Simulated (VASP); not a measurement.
# Lu: electric field gradients with PBE

Lu:

```xyz
1
Lattice="-1.9500 1.9500 1.9500 1.9500 -1.9500 1.9500 1.9500 1.9500 -1.9500" Properties=species:S:1:pos:R:3 pbc="T T T"
Lu    0.0000    0.0000    0.0000
```

- Program: VASP 6.6.1
- Task: electric field gradients
- Functional: PBE
- Potentials or basis: VASP PAW PBE potentials, release 64 (Lu)
- Cutoff: 520 eV
- k mesh: 15 × 15 × 15
- Occupations: fermi-dirac, width 0.08 eV
- Spin: no spin polarisation
- Dipole correction: no
- Further INCAR settings: ALGO = Normal; EDIFF = 1e-08; NBANDS = 18

```json
{
 "Pressure": "0.1 GPa"
}
```

Levels at points of the mesh, in eV from the Fermi level:
```csv
k point,band 9,band 10,band 11,band 12,band 13,band 14,band 15,band 16
"(0.00, 0.00, 0.00)",-5.10,-5.10,-5.10,-5.09,2.11,2.11,2.11,4.31
```

Run time: 110 s on 1 thread of AMD EPYC 7R13, with other jobs on the host, peak memory 0.19 GiB.

Caveat: without QUAD_EFG the Cq values of the log hold for a quadrupole moment of 1 mb, not for the nuclei; spin-orbit coupling is left out, which moves the levels of the heavy elements.
